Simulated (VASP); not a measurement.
# CoSi2 in VASP: further runs

Runs on CoSi2. Level: PBEsol. Tasks: single point.

Everything below comes from runs of VASP 6.6.1. Logs are shortened: lines on timing, memory, paths and dates and some standing lists are left out, and cuts for length are marked.

## Step 1: The cell of the first run

Symmetry: I4/mmm, No. 139, tetragonal system. The conventional cell has a = 3.735 Å, b = 3.735 Å, c = 5.392 Å, α = 90.00°, β = 90.00°, γ = 90.00°. Co (site symmetry 4/mmm) has 8 Si at 2.30 Å within 3.0 Å. Si (site symmetry -4m2) has 4 Co at 2.30 Å and 6 Si at 2.64 to 2.70 Å within 3.0 Å.

## Step 2: Single point, PBEsol (uniaxial strain along c: +1.5 %, then relaxed in part)

INCAR reads:

```
SYSTEM = CoSi2
  ALGO = Normal
  EDIFF = 1E-7
  ENCUT = 520
  GGA = PS
  ISIF = 2
  ISMEAR = 0
  LASPH = .TRUE.
  LCHARG = .FALSE.
  LREAL = .FALSE.
  LWAVE = .FALSE.
  NBANDS = 26
  NELM = 60
  PREC = Accurate
  SIGMA = 0.1
```

KPOINTS reads:

```
k-points
0
G
  10 10 8
  0 0 0
```

POSCAR reads:

```
CoSi2
1.0
    2.6409913574      2.6409913574      0.0000000000
   -2.6409913574      2.6409913574      0.0000000000
    0.0000000000      0.0000000000      5.3921955512
Co Si
2 4
Direct
    0.0000000000      0.0000000000      0.0000000000
    0.5000000000      0.5000000000      0.5000000000
    0.0000000000      0.5000000000      0.7500000000
    0.5000000000      0.0000000000      0.7500000000
    0.5000000000      0.0000000000      0.2500000000
    0.0000000000      0.5000000000      0.2500000000
```

Potentials or basis: VASP PAW PBE potentials, release 64 (Co, Si).

On the command line:

```
cat potpaw_PBE.64/Co/POTCAR potpaw_PBE.64/Si/POTCAR > POTCAR
mpirun -np 1 vasp_std > vasp.out
```

OUTCAR:

```text
SYSTEM = CoSi2
   EDIFF = 1E-7
   ENCUT = 520
   GGA = PS
   ISIF = 2
   ISMEAR = 0
   LASPH = .TRUE.
   LREAL = .FALSE.
   NELM = 60
   PREC = Accurate

 ion  position               nearest neighbor table
   1  0.000  0.000  0.000-   3 2.30   4 2.30   5 2.30   6 2.30   3 2.30   6 2.30   4 2.30   5 2.30

   2  0.500  0.500  0.500-   3 2.30   4 2.30   5 2.30   6 2.30   4 2.30   5 2.30   3 2.30   6 2.30

   3  0.000  0.500  0.750-   1 2.30   2 2.30   1 2.30   2 2.30   4 2.64   4 2.64   4 2.64   4 2.64
                             6 2.70   6 2.70
   4  0.500  0.000  0.750-   1 2.30   2 2.30   2 2.30   1 2.30   3 2.64   3 2.64   3 2.64   3 2.64
                             5 2.70   5 2.70
   5  0.500  0.000  0.250-   1 2.30   2 2.30   2 2.30   1 2.30   6 2.64   6 2.64   6 2.64   6 2.64
                             4 2.70   4 2.70
   6  0.000  0.500  0.250-   1 2.30   2 2.30   1 2.30   2 2.30   5 2.64   5 2.64   5 2.64   5 2.64
                             3 2.70   3 2.70

  LATTYP: Found a simple tetragonal cell.
 ALAT       =     3.7349257957
 C/A-ratio  =     1.4437222708

  Lattice vectors:

 A1 = (   2.6409913574,   2.6409913574,   0.0000000000)
 A2 = (  -2.6409913574,   2.6409913574,   0.0000000000)
 A3 = (   0.0000000000,   0.0000000000,   5.3921955512)

Analysis of symmetry for initial positions (statically):
=====================================================================
 Subroutine PRICEL returns following result:

  LATTYP: Found a body centered tetragonal cell.
 ALAT       =     3.7349257957
 C/A-ratio  =     1.4437222708

  Lattice vectors:

 A1 = (   2.6409913574,   0.0000000000,  -2.6960977756)
 A2 = (  -2.6409913574,   0.0000000000,  -2.6960977756)
 A3 = (   0.0000000000,   2.6409913574,   2.6960977756)

   2 primitive cells build up your supercell.

 Routine SETGRP: Setting up the symmetry group for a
 simple tetragonal supercell.

 Subroutine GETGRP returns: Found 16 space group operations
 (whereof 16 operations were pure point group operations)
 out of a pool of 16 trial point group operations.

The static configuration has the point symmetry D_4h.

Analysis of symmetry for dynamics (positions and initial velocities):
=====================================================================
 Subroutine PRICEL returns following result:

  LATTYP: Found a body centered tetragonal cell.
 ALAT       =     3.7349257957
 C/A-ratio  =     1.4437222708

  Lattice vectors:

 A1 = (   2.6409913574,   0.0000000000,  -2.6960977756)
 A2 = (  -2.6409913574,   0.0000000000,  -2.6960977756)
 A3 = (   0.0000000000,   2.6409913574,   2.6960977756)

   2 primitive cells build up your supercell.

 Routine SETGRP: Setting up the symmetry group for a
 simple tetragonal supercell.

 Subroutine GETGRP returns: Found 16 space group operations
 (whereof 16 operations were pure point group operations)
 out of a pool of 16 trial point group operations.

The dynamic configuration has the point symmetry D_4h.

 Subroutine INISYM returns: Found 16 space group operations
 (whereof 16 operations are pure point group operations),
 and found     2 'primitive' translations

----------------------------------------------------------------------------------------

                                     Primitive cell

  volume of cell :      37.6097

  direct lattice vectors                    reciprocal lattice vectors
     2.640991357  0.000000000 -2.696097776     0.189322846  0.189322846 -0.185453215
    -2.640991357  0.000000000 -2.696097776    -0.189322846  0.189322846 -0.185453215
     0.000000000  2.640991357  2.696097776     0.000000000  0.378645692  0.000000000

  length of vectors
     3.774093079  3.774093079  3.774093079     0.325697981  0.325697981  0.378645692

  position of ions in fractional coordinates (direct lattice)
     0.000000000  0.000000000  0.000000000
     0.250000000  0.750000000  0.500000000
     0.750000000  0.250000000  0.500000000

  ion indices of the primitive-cell ions
   primitive index   ion index
                 1           1
                 2           3
                 3           4

----------------------------------------------------------------------------------------

 KPOINTS: k-points

Automatic generation of k-mesh.
 Grid dimensions read from file:
 generate k-points for:   10   10    8

 Generating k-lattice:

  Cartesian coordinates                     Fractional coordinates (reciprocal lattice)
     0.018932285  0.018932285  0.000000000     0.100000000  0.000000000  0.000000000
    -0.018932285  0.018932285  0.000000000     0.000000000  0.100000000  0.000000000
     0.000000000  0.000000000  0.023181652     0.000000000  0.000000000  0.125000000

  Length of vectors
     0.026774294  0.026774294  0.023181652

  Shift w.r.t. Gamma in fractional coordinates (k-lattice)
     0.000000000  0.000000000  0.000000000

 Subroutine IBZKPT returns following result:
 ===========================================

 Found    105 irreducible k-points:

 Following reciprocal coordinates:
            Coordinates               Weight
  0.000000  0.000000  0.000000      1.000000
  0.100000  0.000000  0.000000      4.000000
  0.200000  0.000000  0.000000      4.000000
  0.300000  0.000000  0.000000      4.000000
  0.400000  0.000000  0.000000      4.000000
  0.500000  0.000000  0.000000      2.000000
[... 16 lines left out ...]
  0.100000  0.000000  0.125000      8.000000
  0.200000  0.000000  0.125000      8.000000
 [... further k-points ...]
   k-points           NKPTS =    105   k-points in BZ     NKDIM =    105   number of bands    NBANDS=     26
   number of dos      NEDOS =    301   number of ions     NIONS =      6
   total plane-waves  NPLWV =  31360
   dimension x,y,z NGX =    28 NGY =   28 NGZ =   40
   dimension x,y,z NGXF=    56 NGYF=   56 NGZF=   80
   ions per type =               2   4
   NGX,Y,Z   is equivalent  to a cutoff of  12.46, 12.46, 12.33 a.u.
   NGXF,Y,Z  is equivalent  to a cutoff of  24.93, 24.93, 24.66 a.u.
 SYSTEM =  CoSi2
   PREC   = accura    normal or accurate (medium, high low for compatibility)
   ISTART =      0    job   : 0-new  1-cont  2-samecut
   ICHARG =      2    charge: 1-file 2-atom 10-const
   ISPIN  =      1    spin polarized calculation?
   LNONCOLLINEAR =      F non collinear calculations
   LSORBIT =      F    spin-orbit coupling
   LASPH  =      T    aspherical Exc in radial PAW
   ENCUT  =  520.0 eV  38.22 Ry    6.18 a.u.   6.94  6.94 10.03*2*pi/ulx,y,z
   NELM   =     60;   NELMIN=  2; NELMDL= -5     # of ELM steps
   EDIFF  = 0.1E-06   stopping-criterion for ELM
   LREAL  =      F    real-space projection
   EDIFFG = 0.1E-05   stopping-criterion for IOM
   NSW    =      0    number of steps for IOM
   IBRION =     -1    ionic relax: 0-MD 1-quasi-New 2-CG
   NFREE  =      0    steps in history (QN), initial steepest desc. (CG)
   ISIF   =      2    stress and relaxation
   ISYM   =      2    0-nonsym 1-usesym 2-fastsym
   POTIM  = 0.5000    time-step for ionic-motion
   TEBEG  =    0.0;   TEEND  =   0.0 temperature during run
   PSTRESS=    0.0 pullay stress
   NELECT =      34.0000    total number of electrons
   NUPDOWN=      -1.0000    fix difference up-down
   EMIN   =  10.00;   EMAX   =-10.00  energy-range for DOS
   EFERMI =   0.00;   METHOD = LEGACY
   ISMEAR =     0;   SIGMA  =   0.10  broadening in eV -4-tet -1-fermi 0-gaus
   EFERMI_NEDOS =   21; number of points for ismear=-14 and -15
   IALGO  =     38    algorithm
   IMIX   =      4    mixing-type and parameters
     AMIX     =   0.40;   BMIX     =  1.00
     AMIX_MAG =   1.60;   BMIX_MAG =  1.00
  volume/ion in A,a.u.               =      12.54        84.60
  Fermi-wavevector in a.u.,A,eV,Ry     =   1.256390  2.374234 21.477025  1.578517
  Thomas-Fermi vector in A             =   2.390101
   LORBIT       =      0    0 simple, 1 ext, 2 COOP (PROOUT), +10 PAW based schemes
   GGA     = PS    functional components
   LHFCALC =     F    Hartree Fock is set to
   AEXX    =    0.0000 exact exchange contribution
   IVDW    =     0    specifies the selected vdW correction
   LEPSILON=     F    determine dielectric tensor
   LRPA    =     F    only Hartree local field effects (RPA)
 non-spin polarized calculation
 Gauss-broadening in eV      SIGMA  =   0.10
  energy-cutoff  :      520.00
  volume of cell :       75.22
 maximum number of plane-waves:      2046
 NGX is ok and might be reduce to    28
   NGX = 13   NGY = 13   NGZ = 21

 number of electron      33.9999994 magnetization

 Free energy of the ion-electron system (eV)
  ---------------------------------------------------
  ext. energy  EPLUGINS =         0.00000000
  ---------------------------------------------------
  free energy    TOTEN  =       -41.96670631 eV

  energy without entropy =      -41.95879634  energy(sigma->0) =      -41.96275132

 E-fermi :  10.2794     XC(G=0): -11.9524

 val. band max:       10.1897001000   @ k =   0.3000   0.3000   0.2500
 cond. band min:      10.2892141882   @ k =   0.5000   0.1000   0.1250
 fundamental gap:      0.0995140882
 Fermi energy:        10.2794024107

 k-point     1 :       0.0000    0.0000    0.0000
  band No.  band energies     occupation
      1      -3.0022      2.00000
      2       0.9678      2.00000
      3       2.9376      2.00000
      4       3.9730      2.00000
      5       6.0760      2.00000
      6       6.0760      2.00000
[... 18 lines left out ...]
     25      15.5534      0.00000
     26      16.2799      0.00000

 k-point     2 :       0.1000    0.0000    0.0000
  band No.  band energies     occupation
      1      -2.8976      2.00000
      2       1.0488      2.00000
      3       3.0361      2.00000
      4       3.6693      2.00000
      5       5.8420      2.00000
      6       6.1304      2.00000
[... 18 lines left out ...]
     25      15.6924      0.00000
     26      15.6935      0.00000

 k-point     3 :       0.2000    0.0000    0.0000
  band No.  band energies     occupation
      1      -2.5855      2.00000
      2       1.2900      2.00000
      3       2.7918      2.00000
      4       3.3575      2.00000
      5       5.2445      2.00000
      6       6.1496      2.00000
[... 18 lines left out ...]
     25      15.9854      0.00000
     26      16.0455      0.00000

 k-point     4 :       0.3000    0.0000    0.0000
  band No.  band energies     occupation
      1      -2.0713      2.00000
      2       1.6823      2.00000
      3       1.6859      2.00000
      4       3.8267      2.00000
      5       4.4699      2.00000
      6       6.0042      2.00000
[... 18 lines left out ...]
     25      16.2997      0.00000
     26      16.5634      0.00000

 k-point     5 :       0.4000    0.0000    0.0000
  band No.  band energies     occupation
      1      -1.3645      2.00000
      2       0.5518      2.00000
      3       2.2264      2.00000
      4       3.6581      2.00000
      5       4.4330      2.00000
      6       5.6469      2.00000
[... 18 lines left out ...]
     25      16.5797      0.00000
     26      17.3297      0.00000

 k-point     6 :       0.5000    0.0000    0.0000
  band No.  band energies     occupation
      1      -0.4811      2.00000
      2      -0.4811      2.00000
      3       2.8936      2.00000
      4       2.8936      2.00000
      5       5.0838      2.00000
      6       5.0838      2.00000
[... 427 lines left out ...]
 k-point    21 :       0.5000    0.5000    0.0000
  band No.  band energies     occupation
      1       1.2800      2.00000
      2       1.2800      2.00000
      3       2.9466      2.00000
      4       2.9466      2.00000
      5       3.7188      2.00000
      6       3.7188      2.00000
[... 18 lines left out ...]
     25      19.7490      0.00000
     26      19.7490      0.00000

 k-point    22 :       0.0000    0.0000    0.1250
  band No.  band energies     occupation
      1      -2.9242      2.00000
      2       0.4919      2.00000
      3       3.5088      2.00000
      4       4.0321      2.00000
      5       6.0432      2.00000
      6       6.0829      2.00000
[... 18 lines left out ...]
     25      14.9687      0.00000
     26      16.3672      0.00000

 k-point    23 :       0.1000    0.0000    0.1250
  band No.  band energies     occupation
      1      -2.8198      2.00000
      2       0.5791      2.00000
      3       3.5973      2.00000
      4       3.7289      2.00000
      5       5.6930      2.00000
      6       6.1354      2.00000
[... 18 lines left out ...]
     25      15.7743      0.00000
     26      15.7951      0.00000

 k-point    24 :       0.2000    0.0000    0.1250
  band No.  band energies     occupation
      1      -2.5086      2.00000
      2       0.8370      2.00000
      3       2.8713      2.00000
      4       3.8764      2.00000
      5       5.0472      2.00000
      6       6.2424      2.00000
[... 18 lines left out ...]
     25      15.7024      0.00000
     26      16.2686      0.00000

 [... further k-points ...]

------------------------ aborting loop because EDIFF is reached ----------------------------------------

  FORCE on cell =-STRESS in cart. coord.  units (eV):
  Direction    XX          YY          ZZ          XY          YZ          ZX
  --------------------------------------------------------------------------------------
  -------------------------------------------------------------------------------------
  Total        0.0599685      0.0599685     -0.8715242      0.0000000      0.0000000     -0.0000000
  in kB        1.2773339      1.2773339    -18.5635244      0.0000000      0.0000000     -0.0000000
  external PRESSURE =      -5.3362855 kB  Pullay stress =       0.0000000 kB

 VOLUME and BASIS-vectors are now :
 -----------------------------------------------------------------------------
  energy-cutoff  :      520.00
  volume of cell :       75.22
      direct lattice vectors                 reciprocal lattice vectors
     2.640991357  2.640991357  0.000000000     0.189322846  0.189322846  0.000000000
    -2.640991357  2.640991357  0.000000000    -0.189322846  0.189322846  0.000000000
     0.000000000  0.000000000  5.392195551     0.000000000  0.000000000  0.185453215

 POSITION                                       TOTAL-FORCE (eV/Angst)
 -----------------------------------------------------------------------------------
      0.00000      0.00000      0.00000        -0.000000      0.000000     -0.000000
      0.00000      2.64099      2.69610         0.000000     -0.000000      0.000000
     -1.32050      1.32050      4.04415         0.000000     -0.000000     -0.000000
      1.32050      1.32050      4.04415         0.000000     -0.000000     -0.000000
      1.32050      1.32050      1.34805         0.000000     -0.000000     -0.000000
     -1.32050      1.32050      1.34805         0.000000     -0.000000      0.000000
 -----------------------------------------------------------------------------------
    total drift:                               -0.000000      0.000000      0.000000

  FREE ENERGIE OF THE ION-ELECTRON SYSTEM (eV)
  ---------------------------------------------------
  free  energy   TOTEN  =       -41.9667063053 eV

  energy  without entropy=      -41.9587963415  energy(sigma->0) =      -41.96275132
```

It took 4.9 min on 1 thread of Intel Xeon 8259CL, shared host; peak memory 0.3 GiB.

What came out:

```yaml
Free_energy: -41.9667 eV
Pressure: -0.5 GPa
Band_gap_on_the_k_mesh: zero (bands 17 and 18 overlap by 3.27 eV)
```

Levels at points of the mesh, in eV from the Fermi level:
```
           k point  band 15  band 16  band 17  band 18  band 19  band 20
(0.00, 0.00, 0.00)    -1.36     1.01     1.77     2.96     3.28     3.42
(0.50, 0.00, 0.00)    -1.19    -1.19     0.36     0.36     2.66     2.66
(0.50, 0.50, 0.00)    -1.96    -1.96    -1.37    -1.37     1.62     1.62
(0.00, 0.00, 0.50)    -0.31    -0.31    -0.31    -0.31     1.60     1.60
(0.50, 0.00, 0.50)    -0.55    -0.55    -0.39    -0.39     2.74     2.74
(0.50, 0.50, 0.50)    -1.46    -1.46    -0.73    -0.73     3.64     3.64
```

Caveat: the cell differs from its parent crystal (uniaxial strain along c: +1.5 %, then relaxed in part); the PAW data sets were made with another functional, which shifts forces and pressure a little; the run has no spin polarisation.

(Part 1 of 2 ends here.)

The gap in the log of VASP goes by the Fermi energy; the results here count the filled bands.